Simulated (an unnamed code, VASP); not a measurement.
# Ca: VASP beside the unnamed code

```
CELL_PARAMETERS angstrom
-0.03907 2.80626 2.81025
2.72557 -0.00878 2.77997
2.75441 2.80481 -0.03762
ATOMIC_POSITIONS crystal
Ca 0.00063 0.98687 0.01152
```

Change from the starting cell: cell strained at random at fixed volume.

Alike in both runs: functional r2SCAN; dispersion D3(BJ); k mesh 8 × 8 × 8; occupations gaussian, width 0.1 eV; no spin polarisation.

|  | VASP | unnamed code |
| --- | --- | --- |
| version | VASP 6.6.1 | unnamed code |
| potentials or method | VASP PAW PBE potentials, release 64 (Ca_sv) | unnamed-code PAW |
| plane-wave cutoff (eV) | 520 | 500 |
| valence electrons in the cell | 10 | 10 |
| task | single point | atomic charges |

|  | VASP | unnamed code | unnamed code less VASP |
| --- | --- | --- | --- |
| gap on the k mesh at the Fermi level (eV) | none | none | - |
| pressure (GPa) | -0.5 | -0.6 | -0.05 |
| traceless stress, the component that is largest in VASP (GPa) | 0.32 | 0.32 | 0.000 |

VASP's potentials were made for PBE, not for r2SCAN. A gap of «none» marks a metal or a gap that the smearing closes.

Time and hardware:

- unnamed code: 22 s of wall time on 1 thread of an Intel Xeon at 2.3 GHz, started by `dft run input.yaml --threads 1 --pin off --max-ram 3584MiB --backend cpu --events-out ev --progress --plain --runs-dir out`.

Each run was timed once on a shared host, so it is rough. A time includes anything else that the run computed. The unnamed code was a development build.
